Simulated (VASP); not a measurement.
# Sb in VASP: notebook, part 3 of 3

VASP 6.6.1. The steps go on from the part before.

## (6) Relaxation of cell and atoms, PBE+D3(BJ)

This run uses another cell than the first one, of 29.90 Å³/atom.

INCAR reads:

```
PREC = Accurate
ENCUT = 600
EDIFF = 1E-7
ISMEAR = -1
SIGMA = 0.05
LREAL = False
LASPH = True
NELM = 60
ALGO = Normal
ISIF = 3
LWAVE = False
LCHARG = False
GGA = PE
IVDW = 12
IBRION = 2
NSW = 60
EDIFFG = -0.01
```

KPOINTS reads:

```
regular mesh
0
Gamma
  9 6 6
```

POSCAR reads:

```
Sb
1.0
    3.1224020000      0.0000000000      0.0000000000
    0.0000000000      4.3475180000      0.0000000000
   -0.0389150000      0.0000000000      4.4058520000
Sb
2
Direct
    0.0113890000      0.2500000000      0.2411660000
    0.9886110000      0.7500000000      0.7588340000
```

Potentials or basis: VASP PAW PBE potentials, release 64 (Sb).

Launch:

```
$ cat potpaw_PBE.64/Sb/POTCAR > POTCAR
$ mpirun -np 1 vasp_std > vasp.out
```

OUTCAR:

```text
PREC = Accurate
   ENCUT = 600
   EDIFF = 1E-7
   ISMEAR = -1
   LREAL = False
   LASPH = True
   NELM = 60
   ISIF = 3
   GGA = PE
   IVDW = 12
   IBRION = 2
   NSW = 60
   EDIFFG = -0.01
 IVDW          = 12

 ion  position               nearest neighbor table
   1  0.011  0.250  0.241-   2 3.04   2 3.04   2 3.15   2 3.15
   2  0.989  0.750  0.759-   1 3.04   1 3.04   1 3.15   1 3.15

  LATTYP: Found a simple monoclinic cell.
 ALAT       =     3.1224020000
 B/A-ratio  =     1.3923633152
 C/A-ratio  =     1.4111007668
 COS(beta)  =    -0.0088322263

  Lattice vectors:

 A1 = (   3.1224020000,   0.0000000000,   0.0000000000)
 A2 = (   0.0000000000,   4.3475180000,   0.0000000000)
 A3 = (  -0.0389150000,   0.0000000000,   4.4058520000)

Analysis of symmetry for initial positions (statically):
=====================================================================
 Subroutine PRICEL returns:
 Original cell was already a primitive cell.

 Routine SETGRP: Setting up the symmetry group for a
 simple monoclinic supercell.

 Subroutine GETGRP returns: Found  4 space group operations
 (whereof  2 operations were pure point group operations)
 out of a pool of  4 trial point group operations.

The static configuration has the point symmetry S_2 .
 The point group associated with its full space group is C_2h.

Analysis of symmetry for dynamics (positions and initial velocities):
=====================================================================
 Subroutine PRICEL returns:
 Original cell was already a primitive cell.

 Routine SETGRP: Setting up the symmetry group for a
 simple monoclinic supercell.

 Subroutine GETGRP returns: Found  4 space group operations
 (whereof  2 operations were pure point group operations)
 out of a pool of  4 trial point group operations.

The dynamic configuration has the point symmetry S_2 .
 The point group associated with its full space group is C_2h.

 Subroutine INISYM returns: Found  4 space group operations
 (whereof  2 operations are pure point group operations),
 and found     1 'primitive' translations

----------------------------------------------------------------------------------------

                                     Primitive cell
[... 117 lines left out ...]
   LHFCALC =     F    Hartree Fock is set to
   AEXX    =    0.0000 exact exchange contribution
   IVDW    =    12    specifies the selected vdW correction
   LEPSILON=     F    determine dielectric tensor
   LRPA    =     F    only Hartree local field effects (RPA)
 conjugate gradient relaxation of ions
 non-spin polarized calculation
  energy-cutoff  :      600.00
  volume of cell :       59.81
 maximum number of plane-waves:      2017
 NGX is ok and might be reduce to    28

--------------------------------------- Ionic step        1  -------------------------------------------

 number of electron      10.0000000 magnetization

 Free energy of the ion-electron system (eV)
  ---------------------------------------------------
  ext. energy  EPLUGINS =         0.00000000
  ---------------------------------------------------
  free energy    TOTEN  =        -8.17014076 eV

  energy without entropy =       -8.15709692  energy(sigma->0) =       -8.16361884

------------------------ aborting loop because EDIFF is reached ----------------------------------------

 Edisp (eV)   -0.95466

 E8    (eV) :    -0.4452
[... 105 lines left out ...]
  FREE ENERGIE OF THE ION-ELECTRON SYSTEM (eV)
  ---------------------------------------------------
  free  energy   TOTEN  =        -9.1424455220 eV

  energy  without entropy=       -9.1302312771  energy(sigma->0) =       -9.13633840

[... ionic steps 4 to 16 ...]

--------------------------------------- Ionic step       17  -------------------------------------------

 number of electron      10.0000000 magnetization

------------------------ aborting loop because EDIFF is reached ----------------------------------------
[... 75 lines left out ...]
--------------------------------------- Ionic step       19  -------------------------------------------

 number of electron      10.0000000 magnetization

 Free energy of the ion-electron system (eV)
  ---------------------------------------------------
  ext. energy  EPLUGINS =         0.00000000
  ---------------------------------------------------
  free energy    TOTEN  =        -8.14917973 eV

  energy without entropy =       -8.13752380  energy(sigma->0) =       -8.14335177

 E-fermi :   7.8102     XC(G=0):  -9.8058

 val. band max:        7.8085635995   @ k =  -0.1111   0.3333   0.1667
 cond. band min:       7.8392962435   @ k =  -0.4444   0.3333   0.1667
 fundamental gap:      0.0307326440
 Fermi energy:         7.8101667454

 k-point     1 :       0.0000    0.0000    0.0000
  band No.  band energies     occupation
      1      -5.0498      2.00000
      2       0.3470      2.00000
      3       3.8723      2.00000
      4       4.0401      2.00000
      5       9.7073      0.00000
      6      10.8954      0.00000
      7      11.0785      0.00000
      8      11.1419      0.00000
      9      14.5652      0.00000
[... 265 lines left out ...]
 k-point    24 :       0.3333    0.0000    0.1667
  band No.  band energies     occupation
      1      -3.2974      2.00000
      2       1.1799      2.00000
      3       3.9232      2.00000
      4       5.6247      2.00000
      5       5.8218      2.00000
      6       7.9279      0.17345
      7      11.2231      0.00000
      8      11.5868      0.00000
      9      11.9659      0.00000

 [... further k-points ...]

------------------------ aborting loop because EDIFF is reached ----------------------------------------

 Edisp (eV)   -0.99902

 E8    (eV) :    -0.4659
[... 25 lines left out ...]
  FREE ENERGIE OF THE ION-ELECTRON SYSTEM (eV)
  ---------------------------------------------------
  free  energy   TOTEN  =        -9.1482016710 eV

  energy  without entropy=       -9.1365457447  energy(sigma->0) =       -9.14237371

 reached required accuracy - stopping structural energy minimisation
```

OSZICAR:

```text
N       E                     dE             d eps       ncg     rms          rms(c)
DAV:   1     0.380303536198E+02    0.38030E+02   -0.39000E+03  2016   0.980E+02
DAV:   2    -0.657802943256E+01   -0.44608E+02   -0.43600E+02  2886   0.127E+02
DAV:   3    -0.814491572465E+01   -0.15669E+01   -0.14967E+01  2472   0.283E+01
[... 143 lines left out ...]
DAV:   1    -0.814918971513E+01    0.23036E-03   -0.50197E-03  2403   0.458E-01    0.228E-02
DAV:   2    -0.814918709626E+01    0.26189E-05   -0.15094E-04  2162   0.969E-02    0.133E-02
DAV:   3    -0.814917960176E+01    0.74945E-05   -0.22963E-05  2428   0.287E-02    0.202E-03
DAV:   4    -0.814917971203E+01   -0.11027E-06   -0.10268E-06  2276   0.747E-03    0.139E-03
DAV:   5    -0.814917972897E+01   -0.16938E-07   -0.22654E-08  1185   0.145E-03
  19 F= -.91482017E+01 E0= -.91423737E+01  d E =-.682651E-04
```

CONTCAR:

```text
Sb
   1.00000000000000
     3.0735403186895858    0.0000000000000000    0.0138020174305481
     0.0000000000000000    4.2855336565921016    0.0000000000000000
    -0.0186510935744747    0.0000000000000000    4.3451832321678729
  Sb
     2
Direct
     0.0019684420728196    0.2500000000000000    0.2501312619014933
     0.9980315579271807    0.7500000000000000    0.7498687380985067

  0.00000000E+00  0.00000000E+00  0.00000000E+00
  0.00000000E+00  0.00000000E+00  0.00000000E+00
```

Run time: 4.5 min. Hardware: 1 thread of Intel Xeon 6975P-C (Granite Rapids), shared host; peak memory 0.27 GiB.

Results:

```yaml
Free_energy: -9.1482 eV
Relaxed_volume: 28.62 Å³/atom
Relaxed_cell: a = 3.074 Å, b = 4.286 Å, c = 4.345 Å, α = 90.00°, β = 89.99°, γ = 90.00°
Space_group_after_relaxing_to_0.1_Å: Pm-3m (No. 221)
Energy_gained_by_relaxing: 11.7 meV/atom
Ionic_steps: 19
Pressure_after_relaxing: 0.0 GPa
Largest_force_after_relaxing: 0.005 eV/Å
Band_gap_on_the_k_mesh: zero (bands 5 and 6 overlap by 8.80 eV)
Dispersion_energy_per_atom: -0.500 eV
```

Forces on the atoms (eV/Å):
```
Sb  -0.004  0.000 -0.002
Sb   0.004  0.000  0.002
```

The path:
| step | energy change (eV) | largest force (eV/Å) | pressure (GPa) | volume (Å³) |
| --- | --- | --- | --- | --- |
| 1 | 0.0000 | 0.0638 | -2.23 | 59.81 |
| 2 | -0.0130 | 0.1451 | 1.34 | 56.28 |
| 3 | -0.0176 | 0.1162 | 0.04 | 57.42 |
| 4 | -0.0191 | 0.1027 | 0.04 | 57.37 |
| 5 | -0.0219 | 0.0529 | 0.09 | 57.19 |
| 6 | -0.0194 | 0.0438 | 0.44 | 56.84 |
| 7 | -0.0222 | 0.0283 | 0.14 | 57.10 |
| 8 | -0.0226 | 0.0184 | -0.19 | 57.43 |
| 9 | -0.0227 | 0.0201 | -0.09 | 57.33 |
| 10 | -0.0228 | 0.0172 | 0.10 | 57.16 |
| 11 | -0.0228 | 0.0178 | 0.06 | 57.20 |
| 12 | -0.0229 | 0.0160 | 0.06 | 57.19 |
| 13 | -0.0231 | 0.0172 | 0.09 | 57.16 |
| 14 | -0.0231 | 0.0205 | 0.10 | 57.15 |
| 15 | -0.0232 | 0.0191 | -0.17 | 57.40 |
| 16 | -0.0232 | 0.0197 | -0.05 | 57.28 |
| 17 | -0.0233 | 0.0147 | -0.02 | 57.27 |
| 18 | -0.0233 | 0.0102 | 0.00 | 57.25 |
| 19 | -0.0234 | 0.0050 | 0.01 | 57.23 |

Final structure:
```xyz
2
Lattice="3.0735 0.0000 0.0138 0.0000 4.2855 0.0000 -0.0187 0.0000 4.3452" Properties=species:S:1:pos:R:3 pbc="T T T"
Sb    0.0014    1.0714    1.0869
Sb    3.0535    3.2141    3.2721
```

Levels at points of the mesh, in eV from the Fermi level:
| k point | band 2 | band 3 | band 4 | band 5 | band 6 | band 7 | band 8 | band 9 |
| --- | --- | --- | --- | --- | --- | --- | --- | --- |
| (0.00, 0.00, 0.00) | -7.46 | -3.94 | -3.77 | 1.90 | 3.09 | 3.27 | 3.33 | 6.76 |
| (0.00, 0.50, 0.00) | -10.98 | -1.62 | -1.62 | -1.11 | -1.11 | 4.88 | 4.88 | 8.14 |
| (0.00, 0.00, 0.50) | -11.02 | -1.52 | -1.51 | -0.97 | -0.97 | 4.85 | 4.85 | 7.85 |
| (0.00, 0.50, 0.50) | -10.25 | -6.02 | -6.02 | 5.25 | 5.25 | 5.47 | 5.47 | 8.96 |

Caveat: spin-orbit coupling is left out, which moves the levels of the heavy elements.

## (7) Relaxation of cell and atoms, PBE+D4

This run uses another cell than the first one, of 29.90 Å³/atom.

INCAR reads:

```
SYSTEM = Sb
PREC = Accurate ; ENCUT = 600
EDIFF = 1E-7 ; ISMEAR = -1
SIGMA = 0.05 ; LREAL = .FALSE.
LASPH = .TRUE. ; NELM = 60
ALGO = Normal ; ISIF = 3
LWAVE = .FALSE. ; LCHARG = .FALSE.
GGA = PE ; IVDW = 13
IBRION = 2 ; NSW = 60
EDIFFG = -0.01
```

KPOINTS reads:

```
Automatic mesh
0
G
  9 6 6
  0 0 0
```

POSCAR is that of step 6.

Launch:

```
$ cat potpaw_PBE.64/Sb/POTCAR > POTCAR
$ mpirun -np 1 vasp_std > vasp.out
```

It took 4.1 min on 1 thread of Intel Xeon 6975P-C (Granite Rapids), shared host; peak memory 0.27 GiB.

The run converged. Its results:

```yaml
Free_energy: -9.2240 eV
Relaxed_volume: 28.61 Å³/atom
Relaxed_cell: a = 3.072 Å, b = 4.286 Å, c = 4.345 Å, α = 90.00°, β = 89.96°, γ = 90.00°
Space_group_after_relaxing_to_0.1_Å: Pm-3m (No. 221)
Energy_gained_by_relaxing: 11.9 meV/atom
Ionic_steps: 20
Pressure_after_relaxing: 0.0 GPa
Largest_force_after_relaxing: 0.009 eV/Å
Band_gap_on_the_k_mesh: zero (bands 5 and 6 overlap by 8.81 eV)
Dispersion_energy_per_atom: -0.538 eV
```

Forces in eV/Å, atoms in the order of the input:
```
Sb  -0.004  0.000  0.008
Sb   0.004  0.000 -0.008
```

Step by step:
| step | energy change (eV) | largest force (eV/Å) | pressure (GPa) | volume (Å³) |
| --- | --- | --- | --- | --- |
| 1 | 0.0000 | 0.0641 | -2.26 | 59.81 |
| 2 | -0.0132 | 0.1466 | 1.38 | 56.23 |
| 3 | -0.0180 | 0.1170 | 0.04 | 57.40 |
| 4 | -0.0195 | 0.1033 | 0.04 | 57.34 |
| 5 | -0.0223 | 0.0530 | 0.09 | 57.17 |
| 6 | -0.0198 | 0.0455 | 0.45 | 56.82 |
| 7 | -0.0227 | 0.0285 | 0.15 | 57.08 |
| 8 | -0.0231 | 0.0185 | -0.19 | 57.41 |
| 9 | -0.0231 | 0.0203 | -0.10 | 57.31 |
| 10 | -0.0232 | 0.0174 | 0.10 | 57.14 |
| 11 | -0.0233 | 0.0180 | 0.06 | 57.18 |
| 12 | -0.0234 | 0.0161 | 0.07 | 57.17 |
| 13 | -0.0236 | 0.0180 | 0.10 | 57.13 |
| 14 | -0.0236 | 0.0157 | -0.18 | 57.38 |
| 15 | -0.0236 | 0.0169 | -0.04 | 57.26 |
| 16 | -0.0237 | 0.0132 | -0.03 | 57.25 |
| 17 | -0.0238 | 0.0069 | -0.02 | 57.24 |
| 18 | -0.0237 | 0.0195 | 0.01 | 57.23 |
| 19 | -0.0238 | 0.0071 | -0.01 | 57.24 |
| 20 | -0.0238 | 0.0091 | 0.01 | 57.21 |

Final structure:
```cif
data_structure
_symmetry_space_group_name_H-M 'P 1'
_symmetry_Int_Tables_number 1
_cell_length_a 3.0719
_cell_length_b 4.2860
_cell_length_c 4.3455
_cell_angle_alpha 90.000
_cell_angle_beta 89.961
_cell_angle_gamma 90.000
_cell_volume 57.21
loop_
_atom_site_label
_atom_site_type_symbol
_atom_site_fract_x
_atom_site_fract_y
_atom_site_fract_z
_atom_site_occupancy
Sb1 Sb 0.00188 0.25000 0.24957 1
Sb2 Sb 0.99812 0.75000 0.75043 1
```

Levels at points of the mesh, in eV from the Fermi level:
```
           k point  band 1  band 2  band 3  band 4  band 5  band 6  band 7  band 8  band 9
(0.00, 0.00, 0.00)  -12.86   -7.47   -3.94   -3.77    1.90    3.10    3.26    3.33    6.76
(0.00, 0.50, 0.00)  -10.98  -10.98   -1.62   -1.62   -1.12   -1.12    4.90    4.90    8.14
(0.00, 0.00, 0.50)  -11.03  -11.01   -1.53   -1.50   -0.98   -0.97    4.86    4.87    7.84
(0.00, 0.50, 0.50)  -10.26  -10.26   -6.02   -6.02    5.27    5.27    5.46    5.46    8.96
```

Caveat: spin-orbit coupling is left out, which moves the levels of the heavy elements.

## (8) Overview

| task | level | cell | cutoff (eV) | gap on the mesh (eV) | pressure (GPa) | relaxed volume (Å³/atom) | largest force (eV/Å) |
| --- | --- | --- | --- | --- | --- | --- | --- |
| single point | PBE+D4 | a = 3.071, b = 4.302, c = 4.330 Å, 2 atoms, atomic positions A | 520 | none | 0.0 | - | - |
| single point | PBE+D3(BJ) | a = 3.122, b = 4.348, c = 4.406 Å, angles 90.0, 90.5, 90.0°, 2 atoms, atomic positions B | 520 | none | -2.2 | - | 0.06 |
| single point | PBE | a = 3.135, b = 4.379, c = 4.380 Å, 2 atoms, atomic positions C | 520 | none | 0.0 | - | - |
| relaxation of cell and atoms | PBE | relaxed from a = 3.122, b = 4.348, c = 4.406 Å, angles 90.0, 90.5, 90.0°, 2 atoms, atomic positions B | 600 | none | 0.0 | 30.05 | 0.01 |
| relaxation of cell and atoms | PBE+D3(BJ) | relaxed from a = 3.122, b = 4.348, c = 4.406 Å, angles 90.0, 90.5, 90.0°, 2 atoms, atomic positions B | 600 | none | 0.0 | 28.62 | 0.01 |
| relaxation of cell and atoms | PBE+D4 | relaxed from a = 3.122, b = 4.348, c = 4.406 Å, angles 90.0, 90.5, 90.0°, 2 atoms, atomic positions B | 600 | none | 0.0 | 28.61 | 0.01 |

Alike in all rows: potentials or basis VASP PAW PBE potentials, release 64 (Sb); no spin polarisation; k mesh 9 × 6 × 6; smearing fermi-dirac 0.05 eV.

Caveats: spin-orbit coupling is left out, which moves the levels of the heavy elements; three body term missing (at least some runs).

Total energies depend on the potentials used, so only differences within one code and one set of settings carry meaning.

The gap in the log of VASP goes by the Fermi energy; the results here count the filled bands.